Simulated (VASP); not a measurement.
The system is Zn2O.

```
CELL_PARAMETERS angstrom
3.41881 0.00000 0.00000
-1.70941 2.96078 0.00000
0.00000 0.00000 4.06791
ATOMIC_POSITIONS crystal
Zn 0.33333 0.66667 0.00000
Zn 0.66667 0.33333 0.00000
O 0.00000 0.00000 0.00000
```

The cell was generated, and may not be a known phase.

- Program: VASP 6.6.1
- Task: relaxation of cell and atoms
- Functional: PBE
- Potentials or basis: VASP PAW PBE potentials, release 64 (Zn, O)
- Cutoff: 600 eV
- k mesh: 7 × 7 × 5
- Occupations: gaussian, width 0.2 eV
- Spin: no spin polarisation

At the start: pressure 79.9 GPa; volume 13.73 Å³/atom.

Question: Where does the relaxation end?

Answer: Over 5 steps the energy falls by 1601.8 meV/atom and the volume is 19.70 Å³/atom (+43.5 %); space group P6/mmm (No. 191, to 0.1 Å) before and after.

Step by step:
| step | energy change (eV) | largest force (eV/Å) | pressure (GPa) | volume (Å³) |
| --- | --- | --- | --- | --- |
| 1 | 0.0000 | 0.0000 | 79.87 | 41.18 |
| 2 | -1.4143 | 0.0000 | -15.69 | 91.54 |
| 3 | -4.7710 | 0.0000 | -3.15 | 61.37 |
| 4 | -4.7976 | 0.0000 | -1.60 | 60.18 |
| 5 | -4.8055 | 0.0000 | 0.01 | 59.09 |

Final structure:
```
Zn O
1.0
     4.10892    0.00000    0.00000
    -2.05446    3.55843    0.00000
     0.00000    0.00000    4.04138
Zn O
2 1
Cartesian
  0.0000 2.3723 0.0000
  2.0545 1.1861 4.0414
  0.0000 0.0000 0.0000
```

Caveat: the volume moved by over 15 % at a fixed basis, so the end points are rough.

The PBE cell relaxation behind this (3 atoms in its input) took 2.6 min on one MPI rank of Intel Xeon (Emerald Rapids). The command was `mpirun -np 1 vasp_std > vasp.out`. The host was shared with other jobs.
